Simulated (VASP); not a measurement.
# TaSe2 in VASP: a series of runs

The runs below take TaSe2 through single point, with PBE, LDA.

Program: VASP 6.6.1. These are calculated values, not measurements. Logs are shortened: lines on timing, memory, paths and dates and some standing lists are left out, and cuts for length are marked.

## (1) The cell of the first run

The cell holds a slab with vacuum, 3 atoms: a = 3.471 Å, b = 3.471 Å, c = 19.352 Å, α = 90.00°, β = 90.00°, γ = 120.00°.

## (2) Single point, PBE

Input file INCAR:

```
PREC = Accurate
ENCUT = 400
EDIFF = 1E-6
ISMEAR = 0
SIGMA = 0.05
LREAL = False
LASPH = True
NELM = 120
ALGO = Normal
ISIF = 2
LWAVE = False
LCHARG = False
LDIPOL = True
IDIPOL = 3
DIPOL = 0.5 0.5 0.500
GGA = PE
NBANDS = 18
GGA_COMPAT = False
NELMDL = -8
```

Input file KPOINTS:

```
Automatic mesh
0
Gamma
  12 12 1
```

Input file POSCAR:

```
TaSe2
1.0
    3.4711798160      0.0000000000      0.0000000000
   -1.7355899080      3.0061299010      0.0000000000
    0.0000000000      0.0000000000     19.3520935060
Se Ta
2 1
Direct
    0.3333333333      0.6666666667      0.4133919670
    0.3333333333      0.6666666667      0.5866080330
    0.6666666667      0.3333333333      0.5000000000
```

Potentials or basis: VASP PAW PBE potentials, release 64 (Se, Ta_pv).

Started as:

```
$ cat potpaw_PBE.64/Se/POTCAR potpaw_PBE.64/Ta_pv/POTCAR > POTCAR
$ mpirun -np 1 vasp_std > vasp.out
```

OUTCAR:

```text
PREC = Accurate
   ENCUT = 400
   EDIFF = 1E-6
   ISMEAR = 0
   LREAL = False
   LASPH = True
   NELM = 120
   ISIF = 2
   GGA = PE
   NELMDL = -8

 ion  position               nearest neighbor table
   1  0.333  0.667  0.413-   3 2.61   3 2.61   3 2.61
   2  0.333  0.667  0.587-   3 2.61   3 2.61   3 2.61
   3  0.667  0.333  0.500-   1 2.61   2 2.61   1 2.61   2 2.61   1 2.61   2 2.61

  LATTYP: Found a hexagonal cell.
 ALAT       =     3.4711798160
 C/A-ratio  =     5.5750766402

  Lattice vectors:

 A1 = (   3.4711798160,   0.0000000000,   0.0000000000)
 A2 = (  -1.7355899080,   3.0061299010,   0.0000000000)
 A3 = (   0.0000000000,   0.0000000000,  19.3520935060)

Analysis of symmetry for initial positions (statically):
=====================================================================
 Subroutine PRICEL returns:
 Original cell was already a primitive cell.

 Routine SETGRP: Setting up the symmetry group for a
 hexagonal supercell.

 Subroutine GETGRP returns: Found 12 space group operations
 (whereof 12 operations were pure point group operations)
 out of a pool of 24 trial point group operations.

The static configuration has the point symmetry D_3h.

Analysis of symmetry for dynamics (positions and initial velocities):
=====================================================================
 Subroutine PRICEL returns:
 Original cell was already a primitive cell.

 Routine SETGRP: Setting up the symmetry group for a
 hexagonal supercell.

 Subroutine GETGRP returns: Found 12 space group operations
 (whereof 12 operations were pure point group operations)
 out of a pool of 24 trial point group operations.

The dynamic configuration has the point symmetry D_3h.

 Subroutine INISYM returns: Found 12 space group operations
 (whereof 12 operations are pure point group operations),
 and found     1 'primitive' translations

----------------------------------------------------------------------------------------

                                     Primitive cell

  volume of cell :     201.9356

  direct lattice vectors                    reciprocal lattice vectors
     3.471179816  0.000000000  0.000000000     0.288086487  0.166326811  0.000000000
    -1.735589908  3.006129901  0.000000000     0.000000000  0.332653622  0.000000000
     0.000000000  0.000000000 19.352093506     0.000000000  0.000000000  0.051673996

[... 84 lines left out ...]
   NFREE  =      0    steps in history (QN), initial steepest desc. (CG)
   ISIF   =      2    stress and relaxation
   ISYM   =      2    0-nonsym 1-usesym 2-fastsym
   POTIM  = 0.5000    time-step for ionic-motion
   TEBEG  =    0.0;   TEEND  =   0.0 temperature during run
   PSTRESS=    0.0 pullay stress
   NELECT =      23.0000    total number of electrons
   NUPDOWN=      -1.0000    fix difference up-down
   EMIN   =  10.00;   EMAX   =-10.00  energy-range for DOS
   EFERMI =   0.00;   METHOD = LEGACY
   ISMEAR =     0;   SIGMA  =   0.05  broadening in eV -4-tet -1-fermi 0-gaus
   EFERMI_NEDOS =   21; number of points for ismear=-14 and -15
   IALGO  =     38    algorithm
   IMIX   =      4    mixing-type and parameters
     AMIX     =   0.40;   BMIX     =  1.00
     AMIX_MAG =   1.60;   BMIX_MAG =  1.00
  volume/ion in A,a.u.               =      67.31       454.24
  Fermi-wavevector in a.u.,A,eV,Ry     =   0.793560  1.499611  8.568101  0.629738
  Thomas-Fermi vector in A             =   1.899520
   LORBIT       =      0    0 simple, 1 ext, 2 COOP (PROOUT), +10 PAW based schemes
   GGA     = PE    functional components
   LHFCALC =     F    Hartree Fock is set to
   AEXX    =    0.0000 exact exchange contribution
   IVDW    =     0    specifies the selected vdW correction
   LEPSILON=     F    determine dielectric tensor
   LRPA    =     F    only Hartree local field effects (RPA)
 non-spin polarized calculation
 Gauss-broadening in eV      SIGMA  =   0.05
  energy-cutoff  :      400.00
  volume of cell :      201.94
 maximum number of plane-waves:      3697
 NGX is ok and might be reduce to    24
   NGX = 11   NGY = 11   NGZ = 63

 dipolmoment           0.000000      0.000000      0.000000 electrons x Angstroem

 number of electron      22.9999997 magnetization

 dipolmoment           0.000000      0.000000     -0.000000 electrons x Angstroem

 Free energy of the ion-electron system (eV)
  ---------------------------------------------------
  ext. energy  EPLUGINS =         0.00000000
  ---------------------------------------------------
  free energy    TOTEN  =       -21.25742672 eV

  energy without entropy =      -21.25492106  energy(sigma->0) =      -21.25617389

 E-fermi :  -2.3225     XC(G=0):  -3.9225

 val. band max:       -2.3556080750   @ k =   0.1667   0.1667   0.0000
 cond. band min:      -2.2152479558   @ k =   0.3333   0.1667   0.0000
 fundamental gap:      0.1403601192
 Fermi energy:        -2.3225052603

 k-point     1 :       0.0000    0.0000    0.0000
  band No.  band energies     occupation
      1     -36.9603      2.00000
      2     -36.9100      2.00000
      3     -36.9100      2.00000
      4     -16.2769      2.00000
      5     -15.0903      2.00000
      6      -7.6948      2.00000
[... 376 lines left out ...]
      5     -14.3345      2.00000
      6      -6.8362      2.00000
[... 10 lines left out ...]
     17       3.8567      0.00000
     18       4.2422      0.00000

------------------------ aborting loop because EDIFF is reached ----------------------------------------

 vacuum level on the upper side and lower side of the slab       (xc-potential included)        -0.113        -0.113

  FORCE on cell =-STRESS in cart. coord.  units (eV):
  Direction    XX          YY          ZZ          XY          YZ          ZX
  --------------------------------------------------------------------------------------
  -------------------------------------------------------------------------------------
  Total        0.0525583      0.0525583      0.0759684      0.0000000      0.0000000     -0.0000000
  in kB        0.4170030      0.4170030      0.6027414      0.0000000      0.0000000     -0.0000000
  external PRESSURE =       0.4789158 kB  Pullay stress =       0.0000000 kB

 VOLUME and BASIS-vectors are now :
 -----------------------------------------------------------------------------
  energy-cutoff  :      400.00
  volume of cell :      201.94
      direct lattice vectors                 reciprocal lattice vectors
     3.471179816  0.000000000  0.000000000     0.288086487  0.166326811  0.000000000
    -1.735589908  3.006129901  0.000000000     0.000000000  0.332653622  0.000000000
     0.000000000  0.000000000 19.352093506     0.000000000  0.000000000  0.051673996

 POSITION                                       TOTAL-FORCE (eV/Angst)
 -----------------------------------------------------------------------------------
     -0.00000      2.00409      8.00000         0.000000      0.000000     -0.029337
     -0.00000      2.00409     11.35209         0.000000     -0.000000      0.029337
      1.73559      1.00204      9.67605        -0.000000      0.000000      0.000000
 -----------------------------------------------------------------------------------
    total drift:                               -0.000000      0.000000      0.000000

  FREE ENERGIE OF THE ION-ELECTRON SYSTEM (eV)
  ---------------------------------------------------
  free  energy   TOTEN  =       -21.2574267182 eV

  energy  without entropy=      -21.2549210598  energy(sigma->0) =      -21.25617389

 vacuum level on the upper side and lower side of the slab         3.015         3.015
```

Run time: 1.8 min. Hardware: 1 thread of Intel Xeon Platinum 8259CL at 2.50GHz (Skylake/Cascade Lake), shared host; peak memory 0.25 GiB.

Results:

```yaml
Free_energy: -21.2574 eV
Largest_force: 0.029 eV/Å
```

Forces on the atoms (eV/Å):
```
Se   0.000  0.000 -0.029
Se   0.000  0.000  0.029
Ta   0.000  0.000  0.000
```

Caveat: spin-orbit coupling is left out, which moves the levels of the heavy elements.

## (3) Single point, LDA

This run uses another cell than the first one, of 88.62 Å³/atom, 1.317 times its volume.

Input file INCAR:

```
SYSTEM = TaSe2
ALGO = Normal
DIPOL = 0.5 0.5 0.500
EDIFF = 1E-6
ENCUT = 400
GGA = CA
GGA_COMPAT = .FALSE.
IDIPOL = 3
ISIF = 2
ISMEAR = 0
LASPH = .TRUE.
LCHARG = .TRUE.
LDIPOL = .TRUE.
LELF = .TRUE.
LREAL = .FALSE.
LVACPOTAV = .TRUE.
LVHAR = .TRUE.
LWAVE = .FALSE.
NBANDS = 18
NELM = 120
NELMDL = -8
PREC = Accurate
SIGMA = 0.05
```

Input file KPOINTS:

```
k-points
0
G
  12 12 1
  0 0 0
```

Input file POSCAR:

```
TaSe2
1.0
    3.3954128460      0.0000000000      0.0000000000
   -1.6977064230      2.9405137810      0.0000000000
    0.0000000000      0.0000000000     26.6279348270
Se Ta
2 1
Direct
    0.3333333333      0.6666666667      0.4377727294
    0.3333333333      0.6666666667      0.5622272706
    0.6666666667      0.3333333333      0.5000000000
```

Potentials or basis: VASP PAW LDA potentials, release 64 (Se, Ta_pv).

Started as:

```
$ cat potpaw_LDA.64/Se/POTCAR potpaw_LDA.64/Ta_pv/POTCAR > POTCAR
$ mpirun -np 1 vasp_std > vasp.out
```

It took 2.1 min on 1 thread of Intel Xeon Platinum 8259CL at 2.50GHz (Skylake/Cascade Lake), shared host; peak memory 0.28 GiB.

Results (log left out):

```
Free energy   : -23.4868 eV
Largest force : 0.080 eV/Å
```

Forces in eV/Å, atoms in the order of the input:
```
Se   0.000  0.000 -0.080
Se   0.000  0.000  0.080
Ta   0.000  0.000  0.000
```

Levels at points of the mesh, in eV from the Fermi level:
```tsv
k point	band 7	band 8	band 9	band 10	band 11	band 12	band 13	band 14	band 15	band 16
(0.00, 0.00, 0.00)	-1.90	-1.90	-1.58	-0.76	-0.76	0.67	3.44	3.44	3.58	3.58
(0.50, 0.00, 0.00)	-4.42	-3.61	-2.49	-1.49	-0.74	-0.32	3.36	3.69	4.26	4.83
```

Caveat: spin-orbit coupling is left out, which moves the levels of the heavy elements.

## (4) Single point, PBE

This run uses another cell than the first one, of 91.12 Å³/atom, 1.354 times its volume.

Input file INCAR:

```
  PREC = Accurate
  ENCUT = 400
  EDIFF = 1E-6
  ISMEAR = 0
  SIGMA = 0.05
  LREAL = F
  LASPH = T
  NELM = 120
  ALGO = Normal
  ISIF = 2
  LWAVE = F
  LCHARG = F
  LDIPOL = T
  IDIPOL = 3
  DIPOL = 0.5 0.5 0.500
  GGA = PE
  NBANDS = 18
  GGA_COMPAT = F
  NELMDL = -8
```

Input file KPOINTS:

```
regular mesh
0
Gamma
  12 12 1
```

Input file POSCAR:

```
TaSe2
1.0
    3.4371186350      0.0000000000      0.0000000000
   -1.7185593170      2.9766320530      0.0000000000
    0.0000000000      0.0000000000     26.7196134480
Se Ta
2 1
Direct
    0.3333333333      0.6666666667      0.4371284556
    0.3333333333      0.6666666667      0.5628715444
    0.6666666667      0.3333333333      0.5000000000
```

Potentials or basis: VASP PAW PBE potentials, release 64 (Se, Ta_pv).

Started as:

```
$ cat potpaw_PBE.64/Se/POTCAR potpaw_PBE.64/Ta_pv/POTCAR > POTCAR
$ mpirun -np 1 vasp_std > vasp.out
```

It took 2.3 min on 1 thread of Intel Xeon Platinum 8259CL at 2.50GHz (Skylake/Cascade Lake), shared host; peak memory 0.34 GiB.

It converged, with:

- Free energy: -21.2470 eV
- Largest force: 0.135 eV/Å

Forces on the atoms (eV/Å):
```
Se   0.000  0.000 -0.135
Se   0.000  0.000  0.135
Ta   0.000  0.000  0.000
```

Levels at points of the mesh, in eV from the Fermi level:
| k point | band 8 | band 9 | band 10 | band 11 | band 12 | band 13 | band 14 | band 15 |
| --- | --- | --- | --- | --- | --- | --- | --- | --- |
| (0.00, 0.00, 0.00) | -1.86 | -1.61 | -0.79 | -0.79 | 0.67 | 3.28 | 3.28 | 3.38 |
| (0.50, 0.00, 0.00) | -3.58 | -2.45 | -1.55 | -0.83 | -0.34 | 3.23 | 3.56 | 4.14 |

Caveat: spin-orbit coupling is left out, which moves the levels of the heavy elements.

## (5) Single point, PBE

This run uses another cell than the first one, of 92.90 Å³/atom, 1.380 times its volume.

Input file INCAR:

```
SYSTEM = TaSe2
ALGO = Normal ; DIPOL = 0.5 0.5 0.500
EDIFF = 1E-6 ; ENCUT = 400
GGA = PE ; GGA_COMPAT = .FALSE.
IDIPOL = 3 ; ISIF = 2
ISMEAR = 0 ; LASPH = .TRUE.
LCHARG = .FALSE. ; LDIPOL = .TRUE.
LREAL = .FALSE. ; LWAVE = .FALSE.
NBANDS = 18 ; NELM = 120
NELMDL = -8 ; PREC = Accurate
SIGMA = 0.05
```

Input file KPOINTS:

```
k-points
0
G
  12 12 1
  0 0 0
```

Input file POSCAR:

```
TaSe2
1.0
    3.4741009290      0.0000000000      0.0000000000
   -1.7370504650      3.0086596600      0.0000000000
    0.0000000000      0.0000000000     26.6623892200
Se Ta
2 1
Direct
    0.3333333300      0.6666666600      0.4375300806
    0.3333333300      0.6666666600      0.5624699194
    0.6666666700      0.3333333400      0.5000000000
```

Started as:

```
$ cat potpaw_PBE.64/Se/POTCAR potpaw_PBE.64/Ta_pv/POTCAR > POTCAR
$ mpirun -np 1 vasp_std > vasp.out
```

Run time: 2.3 min. Hardware: 1 thread of Intel Xeon Platinum 8259CL at 2.50GHz (Skylake/Cascade Lake), shared host; peak memory 0.33 GiB.

Results (log left out):

| Property | Result |
| --- | --- |
| Free energy | -21.2557 eV |
| Largest force | 0.179 eV/Å |

Forces on the atoms (eV/Å):
```
Se   0.000  0.000 -0.179
Se   0.000  0.000  0.179
Ta   0.000  0.000  0.000
```

Levels at points of the mesh, in eV from the Fermi level:
| k point | band 9 | band 10 | band 11 | band 12 | band 13 | band 14 |
| --- | --- | --- | --- | --- | --- | --- |
| (0.00, 0.00, 0.00) | -1.49 | -0.90 | -0.90 | 0.76 | 3.19 | 3.19 |
| (0.50, 0.00, 0.00) | -2.49 | -1.46 | -0.93 | -0.32 | 3.08 | 3.41 |

Caveat: spin-orbit coupling is left out, which moves the levels of the heavy elements.

## (6) Summary

```csv
level,potentials or basis,cell,gap on the mesh (eV),largest force (eV/Å)
PBE,"VASP PAW PBE potentials, release 64 (Se, Ta_pv)","a = 3.471, b = 3.471, c = 19.352 Å, angles 90.0, 90.0, 120.0°, 3 atoms",none,0.03
LDA,"VASP PAW LDA potentials, release 64 (Se, Ta_pv)","a = 3.395, b = 3.395, c = 26.628 Å, angles 90.0, 90.0, 120.0°, 3 atoms",none,0.08
PBE,"VASP PAW PBE potentials, release 64 (Se, Ta_pv)","a = 3.437, b = 3.437, c = 26.720 Å, angles 90.0, 90.0, 120.0°, 3 atoms",none,0.14
PBE,"VASP PAW PBE potentials, release 64 (Se, Ta_pv)","a = 3.474, b = 3.474, c = 26.662 Å, angles 90.0, 90.0, 120.0°, 3 atoms",none,0.18
```

Alike in all rows: task single point; no spin polarisation; k mesh 12 × 12 × 1; cutoff (eV) 400; smearing gaussian 0.05 eV.

Caveats: spin-orbit coupling is left out, which moves the levels of the heavy elements.

Total energies depend on the potentials used, so only differences within one code and one set of settings carry meaning.
